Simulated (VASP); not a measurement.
MoS2, 3 atoms in the cell. Symmetry: R-3m, No. 166, trigonal system. Conventional cell: a = 3.213 Å, b = 3.213 Å, c = 18.586 Å, α = 90.00°, β = 90.00°, γ = 120.00°. Within 3.3 Å of Mo (site symmetry -3m) lie 6 S at 2.42 Å and 6 Mo at 3.21 Å. S (site symmetry 3m) has 3 Mo at 2.42 Å and 6 S at 3.21 Å within 3.3 Å. 

```yaml
Program: VASP 6.6.1
Task: single point
Functional: LDA
Potentials_or_basis: VASP PAW LDA potentials, release 64 (Mo_sv, S)
Cutoff: 520 eV
k_mesh: 11 × 11 × 11
Occupations: fermi-dirac, width 0.1 eV
Spin: no spin polarisation
Dipole_correction: no
Further_INCAR_settings: ALGO = Normal; EDIFF = 1e-07; NBANDS = 20
```

Potentials or basis: VASP PAW LDA potentials, release 64 (Mo_sv, S).

Launch:

```sh
$ cat potpaw_LDA.64/Mo_sv/POTCAR potpaw_LDA.64/S/POTCAR > POTCAR
$ mpirun -np 1 vasp_std > vasp.out
```

Hardware: 1 thread of AMD EPYC 7R43 64-Core Processor (Zen 3), with other jobs on the host.

Q: Estimate the wall time of this run.

A: It took 7.6 min on 1 thread of AMD EPYC 7R43 64-Core Processor (Zen 3), on a shared host, peak memory 0.33 GiB. Counts: scf iterations 15, k points 146.
